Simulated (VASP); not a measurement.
RbVF3:

```
Rb V F
1.0
     4.18200    0.00000    0.00000
     0.00000    4.18200    0.00000
     0.00000    0.00000    4.18200
Rb V F
1 1 3
Direct
  0.00000 0.00000 0.00000
  0.50000 0.50000 0.50000
  0.50000 0.50000 0.00000
  0.00000 0.50000 0.50000
  0.50000 0.00000 0.50000
```

Base run:

```yaml
Program: VASP 6.6.1
Functional: PBEsol
Potentials_or_basis: VASP PAW PBE potentials, release 64 (Rb_sv, V_sv, F)
Cutoff: 520 eV
k_mesh: 8 × 8 × 8
Occupations: gaussian, width 0.02 eV
Spin: collinear spin, ferromagnetic start
Starting_moments: "[0.0, 2.0, 0.0, 0.0, 0.0] μB"
```

Its results: band gap on the k mesh 0.56 eV (least direct gap 0.92 eV); pressure -1.5 GPa.

Q: The run is repeated on the same cell with these changes: spin from collinear spin, ferromagnetic start to no spin polarisation; further incar settings from ALGO = Normal; EDIFF = 1e-07; NBANDS = 34 to ALGO = Normal; EDIFF = 1e-06; NBANDS = 30. What comes out?

A: Band gap on the k mesh zero (an odd number of electrons rules out a gap without spin polarisation); pressure -5.4 GPa.

Caveats: the PAW data sets were made with another functional, which shifts forces and pressure a little; the cell stands under tension (at least some runs); an odd number of electrons without spin polarisation forces a metal (at least some runs); a magnetic or distorted state may lie lower (at least some runs); semilocal functionals often make such compounds metallic where correlation or magnetic order opens a gap, which also shifts bond lengths (at least some runs).

A k mesh can miss the band edges.

Of two timed runs behind this (PBEsol single point; inputs of 5 atoms), the shorter took 53 s of wall time and the longer 2.3 min, on one MPI rank of Intel Xeon 8481C. Launch command: `mpirun -np 1 vasp_std > vasp.out`. The hosts were shared with other jobs, which can slow a run.
